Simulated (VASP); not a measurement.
# Hf (Im-3m) in VASP: further runs

Hf is run at these levels: PBEsol; tasks: relaxation of cell and atoms.

Program: VASP 6.6.1. These are calculated values, not measurements. Logs are shortened: lines on timing, memory, paths and dates and some standing lists are left out, and cuts for length are marked.

**1. The cell of the first run**

Symmetry: Im-3m, No. 229, cubic system. Conventional cell: a = 3.263 Å, b = 3.263 Å, c = 3.263 Å, α = 90.00°, β = 90.00°, γ = 90.00°. Within 3.7 Å of Hf (site symmetry m-3m) lie 14 Hf at 2.83 to 3.26 Å.

This isn't the form of Hf at room conditions, which is hcp.

**2. Relaxation of cell and atoms, PBEsol, target pressure 12 GPa, at which the enthalpy is minimised**

INCAR

```
SYSTEM = Hf
PREC = Accurate
ENCUT = 500
EDIFF = 1E-7
ISMEAR = 0
SIGMA = 0.1
LREAL = .FALSE.
LASPH = .TRUE.
NELM = 120
ALGO = Normal
ISIF = 3
LWAVE = .FALSE.
LCHARG = .FALSE.
GGA = PS
IBRION = 2
NSW = 70
EDIFFG = -0.004
PSTRESS = 120.0
GGA_COMPAT = .FALSE.
NELMIN = 4
```

KPOINTS

```
Automatic mesh
0
G
  18 18 18
  0 0 0
```

POSCAR

```
Hf
1.0
   -1.6316050713      1.6316050713      1.6316050713
    1.6316050713     -1.6316050713      1.6316050713
    1.6316050713      1.6316050713     -1.6316050713
Hf
1
Direct
    0.0000000000      0.0000000000      0.0000000000
```

Potentials or basis: VASP PAW PBE potentials, release 64 (Hf_pv).

Launch:

```console
$ cat potpaw_PBE.64/Hf_pv/POTCAR > POTCAR
$ mpirun -np 1 vasp_std > vasp.out
```

OUTCAR:

```text
SYSTEM = Hf
   PREC = Accurate
   ENCUT = 500
   EDIFF = 1E-7
   ISMEAR = 0
   LREAL = .FALSE.
   LASPH = .TRUE.
   NELM = 120
   ISIF = 3
   GGA = PS
   IBRION = 2
   NSW = 70
   EDIFFG = -0.004
   PSTRESS = 120.0
   NELMIN = 4

 ion  position               nearest neighbor table
   1  0.000  0.000  0.000-

  LATTYP: Found a body centered cubic cell.
 ALAT       =     3.2632101426

  Lattice vectors:

 A1 = (  -1.6316050713,   1.6316050713,   1.6316050713)
 A2 = (   1.6316050713,  -1.6316050713,   1.6316050713)
 A3 = (   1.6316050713,   1.6316050713,  -1.6316050713)

Analysis of symmetry for initial positions (statically):
=====================================================================
 Subroutine PRICEL returns:
 Original cell was already a primitive cell.

 Routine SETGRP: Setting up the symmetry group for a
 body centered cubic supercell.

 Subroutine GETGRP returns: Found 48 space group operations
 (whereof 48 operations were pure point group operations)
 out of a pool of 48 trial point group operations.

The static configuration has the point symmetry O_h .

Analysis of symmetry for dynamics (positions and initial velocities):
=====================================================================
 Subroutine PRICEL returns:
 Original cell was already a primitive cell.

 Routine SETGRP: Setting up the symmetry group for a
 body centered cubic supercell.

 Subroutine GETGRP returns: Found 48 space group operations
 (whereof 48 operations were pure point group operations)
 out of a pool of 48 trial point group operations.

The dynamic configuration has the point symmetry O_h .

 Subroutine INISYM returns: Found 48 space group operations
 (whereof 48 operations are pure point group operations),
 and found     1 'primitive' translations

----------------------------------------------------------------------------------------

                                     Primitive cell

  volume of cell :      17.3742

  direct lattice vectors                    reciprocal lattice vectors
    -1.631605071  1.631605071  1.631605071     0.000000000  0.306446706  0.306446706
     1.631605071 -1.631605071  1.631605071     0.306446706  0.000000000  0.306446706
     1.631605071  1.631605071 -1.631605071     0.306446706  0.306446706  0.000000000

  length of vectors
     2.826022881  2.826022881  2.826022881     0.433381088  0.433381088  0.433381088

[... 103 lines left out ...]
   GGA     = PS    functional components
   LHFCALC =     F    Hartree Fock is set to
   AEXX    =    0.0000 exact exchange contribution
   IVDW    =     0    specifies the selected vdW correction
   LEPSILON=     F    determine dielectric tensor
   LRPA    =     F    only Hartree local field effects (RPA)
 conjugate gradient relaxation of ions
 non-spin polarized calculation
 Gauss-broadening in eV      SIGMA  =   0.10
  energy-cutoff  :      500.00
  volume of cell :       17.37
 maximum number of plane-waves:       466
 NGX is ok and might be reduce to    24

--------------------------------------- Ionic step        1  -------------------------------------------

 number of electron      10.0000002 magnetization

 Free energy of the ion-electron system (eV)
  ---------------------------------------------------
  ext. energy  EPLUGINS =         0.00000000
  ---------------------------------------------------
  free energy    TOTEN  =       -10.03328469 eV

  energy without entropy =      -10.02817725  energy(sigma->0) =      -10.03073097

------------------------ aborting loop because EDIFF is reached ----------------------------------------

  FORCE on cell =-STRESS in cart. coord.  units (eV):
  Direction    XX          YY          ZZ          XY          YZ          ZX
  --------------------------------------------------------------------------------------
  -------------------------------------------------------------------------------------
  Total        3.1444764      3.1444764      3.1444764     -0.0000000      0.0000000      0.0000000
  in kB      289.9704814    289.9704814    289.9704814     -0.0000000      0.0000000      0.0000000
  external PRESSURE =     169.9704814 kB  Pullay stress =     120.0000000 kB
[... 94 lines left out ...]
  energy  without entropy=      -10.2646888738  energy(sigma->0) =      -10.26903219

  enthalpy is  TOTEN    =        -8.8249124220 eV   P V=        1.4484630907

[... ionic steps 4 to 13 ...]

--------------------------------------- Ionic step       14  -------------------------------------------

 number of electron      10.0000000 magnetization

------------------------ aborting loop because EDIFF is reached ----------------------------------------
[... 69 lines left out ...]
--------------------------------------- Ionic step       16  -------------------------------------------

 number of electron      10.0000000 magnetization

 Free energy of the ion-electron system (eV)
  ---------------------------------------------------
  ext. energy  EPLUGINS =         0.00000000
  ---------------------------------------------------
  free energy    TOTEN  =       -10.26858485 eV

  energy without entropy =      -10.25992241  energy(sigma->0) =      -10.26425363

 E-fermi :   5.4332     XC(G=0): -12.0897

 val. band max:        5.4083436409   @ k =  -0.3889   0.3889   0.1111
 cond. band min:       5.4414738636   @ k =  -0.2778   0.2778   0.1667
 fundamental gap:      0.0331302226
 Fermi energy:         5.4331702563

 k-point     1 :       0.0000    0.0000    0.0000
  band No.  band energies     occupation
      1     -23.7319      2.00000
      2     -23.7319      2.00000
      3     -23.7319      2.00000
      4      -2.0393      2.00000
      5       7.0707      0.00000
      6       7.0707      0.00000
      7       7.0707      0.00000
      8      10.3193      0.00000
      9      10.3193      0.00000
[... 265 lines left out ...]
 k-point    24 :       0.3889    0.1111    0.0000
  band No.  band energies     occupation
      1     -24.9874      2.00000
      2     -24.1933      2.00000
      3     -23.8024      2.00000
      4       1.9760      2.00000
      5       4.7590      2.00000
      6       6.4690      0.00000
      7      10.0640      0.00000
      8      11.4904      0.00000
      9      14.4026      0.00000

 [... further k-points ...]

------------------------ aborting loop because EDIFF is reached ----------------------------------------

  FORCE on cell =-STRESS in cart. coord.  units (eV):
  Direction    XX          YY          ZZ          XY          YZ          ZX
  --------------------------------------------------------------------------------------
  -------------------------------------------------------------------------------------
  Total        1.4441851      1.4441851      1.4441851     -0.0000000      0.0000000      0.0000000
  in kB      120.0505407    120.0505407    120.0505407     -0.0000000      0.0000000      0.0000000
  external PRESSURE =       0.0505407 kB  Pullay stress =     120.0000000 kB
[... 20 lines left out ...]
  energy  without entropy=      -10.2599224111  energy(sigma->0) =      -10.26425363

  enthalpy is  TOTEN    =        -8.8250077842 eV   P V=        1.4435770616

 reached required accuracy - stopping structural energy minimisation
```

OSZICAR:

```text
N       E                     dE             d eps       ncg     rms          rms(c)
DAV:   1     0.635140648804E+01    0.63514E+01   -0.60163E+03  3550   0.103E+03
DAV:   2    -0.100729382989E+02   -0.16424E+02   -0.15820E+02  5359   0.132E+02
DAV:   3    -0.102777207703E+02   -0.20478E+00   -0.20333E+00  3914   0.112E+01
[... 108 lines left out ...]
DAV:   2    -0.102685909488E+02    0.18891E-04   -0.24844E-05  3524   0.489E-02    0.176E-02
DAV:   3    -0.102685851535E+02    0.57953E-05   -0.17722E-05  3596   0.365E-02    0.874E-03
DAV:   4    -0.102685850332E+02    0.12025E-06   -0.16213E-07  3346   0.419E-03    0.546E-03
DAV:   5    -0.102685848490E+02    0.18422E-06   -0.62630E-08  2447   0.162E-03    0.460E-04
DAV:   6    -0.102685848458E+02    0.32517E-08   -0.60899E-09  1785   0.562E-04
  16 F= -.88250078E+01 E0= -.88206766E+01  d E =-.193727E-04
```

CONTCAR:

```text
Hf
   1.00000000000000
    -1.6890264054270538    1.6890264054270536    1.6890264054270536
     1.6890264054270538   -1.6890264054270536    1.6890264054270536
     1.6890264054270538    1.6890264054270536   -1.6890264054270536
  Hf
     1
Direct
     1.0000000000000000    0.0000000000000000    0.0000000000000000

  0.00000000E+00  0.00000000E+00  0.00000000E+00
```

Wall time 1.9 min (1 thread of Intel Xeon (Emerald Rapids), shared host); peak memory 0.18 GiB.

What came out:

```
Free energy                                                : -10.2686 eV
Relaxed volume                                             : 19.27 Å³/atom
Relaxed cell                                               : a = 2.925 Å, b = 2.925 Å, c = 2.925 Å, α = 109.47°, β = 109.47°, γ = 109.47°
Space group after relaxing (to 0.1 Å)                      : Im-3m (No. 229)
Energy change on relaxing (the run minimises the enthalpy) : -235.3 meV/atom
Ionic steps                                                : 16
Pressure after relaxing                                    : 12.0 GPa
Band gap on the k mesh                                     : zero (bands 5 and 6 overlap by 2.42 eV)
```

The path:
```
step  energy change (eV)  largest force (eV/Å)  pressure (GPa)  volume (Å³)
   1              0.0000                0.0000           29.00        17.37
   2             -0.2817                0.0000           -5.52        22.43
   3             -0.2401                0.0000           11.54        19.34
   4             -0.2357                0.0000           11.96        19.28
   5             -0.2327                0.0000           12.25        19.24
   6             -0.2328                0.0000           12.24        19.24
   7             -0.2331                0.0000           12.22        19.25
   8             -0.2331                0.0000           12.22        19.25
   9             -0.2331                0.0000           12.21        19.25
  10             -0.2331                0.0000           12.21        19.25
  11             -0.2332                0.0000           12.21        19.25
  12             -0.2333                0.0000           12.20        19.25
  13             -0.2334                0.0000           12.19        19.25
  14             -0.2337                0.0000           12.17        19.25
  15             -0.2342                0.0000           12.11        19.26
  16             -0.2353                0.0000           12.01        19.27
```

Final structure:
```
Hf
1.0
    -1.68903    1.68903    1.68903
     1.68903   -1.68903    1.68903
     1.68903    1.68903   -1.68903
Hf
1
Direct
  0.00000 0.00000 0.00000
```

Levels at points of the mesh, in eV from the Fermi level:
| k point | band 2 | band 3 | band 4 | band 5 | band 6 | band 7 | band 8 | band 9 |
| --- | --- | --- | --- | --- | --- | --- | --- | --- |
| (0.00, 0.00, 0.00) | -29.17 | -29.17 | -7.47 | 1.64 | 1.64 | 1.64 | 4.89 | 4.89 |
| (0.50, 0.00, 0.00) | -29.59 | -29.18 | -3.85 | -0.78 | 1.81 | 4.81 | 5.98 | 9.07 |
| (0.50, 0.50, 0.50) | -30.08 | -30.08 | -3.25 | -3.25 | 8.01 | 8.01 | 8.01 | 8.57 |

Caveat: the cell is relaxed towards a set pressure, so the run minimises the enthalpy, not the energy; the PAW data sets were made with another functional, which shifts forces and pressure a little; spin-orbit coupling is left out, which moves the levels of the heavy elements.

**3. Relaxation of cell and atoms, PBEsol, target pressure 100 GPa, at which the enthalpy is minimised**

This run uses another cell than the first one, of 14.62 Å³/atom.

INCAR

```
SYSTEM = Hf
ALGO = Normal
EDIFF = 1E-7
EDIFFG = -0.004
ENCUT = 500
GGA = PS
GGA_COMPAT = .False.
IBRION = 2
ISIF = 3
ISMEAR = 0
LASPH = .True.
LCHARG = .False.
LREAL = .False.
LWAVE = .False.
NELM = 120
NELMIN = 4
NSW = 70
PREC = Accurate
PSTRESS = 1000.0
SIGMA = 0.1
```

KPOINTS

```
k-points
0
Gamma
  18 18 18
  0 0 0
```

POSCAR

```
Hf
1.0
   -1.5404483360      1.5404483360      1.5404483360
    1.5404483360     -1.5404483360      1.5404483360
    1.5404483360      1.5404483360     -1.5404483360
Hf
1
Direct
    0.0000000000      0.0000000000      0.0000000000
```

Potentials or basis: VASP PAW PBE potentials, release 64 (Hf_pv).

Launch:

```console
$ cat potpaw_PBE.64/Hf_pv/POTCAR > POTCAR
$ mpirun -np 1 vasp_std > vasp.out
```

It took 53 s on 1 thread of Intel Xeon 8481C, shared host; peak memory 0.16 GiB.

Results (log left out):

```yaml
Free_energy: -8.6507 eV
Relaxed_volume: 13.62 Å³/atom
Relaxed_cell: a = 2.606 Å, b = 2.606 Å, c = 2.606 Å, α = 109.47°, β = 109.47°, γ = 109.47°
Space_group_after_relaxing_to_0.1_Å: Im-3m (No. 229)
Energy_change_on_relaxing_the_run_minimises_the_enthalpy: +541.1 meV/atom
Ionic_steps: 5
Pressure_after_relaxing: 100.0 GPa
Band_gap_on_the_k_mesh: zero (bands 5 and 6 overlap by 2.95 eV)
```

Step by step:
```csv
step,energy change (eV),largest force (eV/Å),pressure (GPa),volume (Å³)
1,0.0000,0.0000,73.86,14.62
2,4.4336,0.0000,297.03,10.13
3,0.4685,0.0000,96.62,13.74
4,0.5235,0.0000,99.18,13.65
5,0.5411,0.0000,99.99,13.62
```

Final structure:
```yaml
crystal:
  lattice:
    - [-1.50435, 1.50435, 1.50435]
    - [1.50435, -1.50435, 1.50435]
    - [1.50435, 1.50435, -1.50435]
  atoms:
    - { symbol: Hf, position: [0.00000, 0.00000, 0.00000] }
```

Levels at points of the mesh, in eV from the Fermi level:
| k point | band 3 | band 4 | band 5 | band 6 | band 7 | band 8 |
| --- | --- | --- | --- | --- | --- | --- |
| (0.00, 0.00, 0.00) | -27.84 | -8.10 | 1.63 | 1.63 | 1.63 | 6.11 |
| (0.50, 0.00, 0.00) | -27.91 | -5.37 | -1.94 | 4.73 | 6.52 | 8.07 |
| (0.50, 0.50, 0.50) | -30.22 | -5.59 | -5.59 | 11.28 | 11.28 | 11.28 |

Caveat: the cell is relaxed towards a set pressure, so the run minimises the enthalpy, not the energy; the PAW data sets were made with another functional, which shifts forces and pressure a little; spin-orbit coupling is left out, which moves the levels of the heavy elements.

The gap in the log of VASP goes by the Fermi energy; the results here count the filled bands.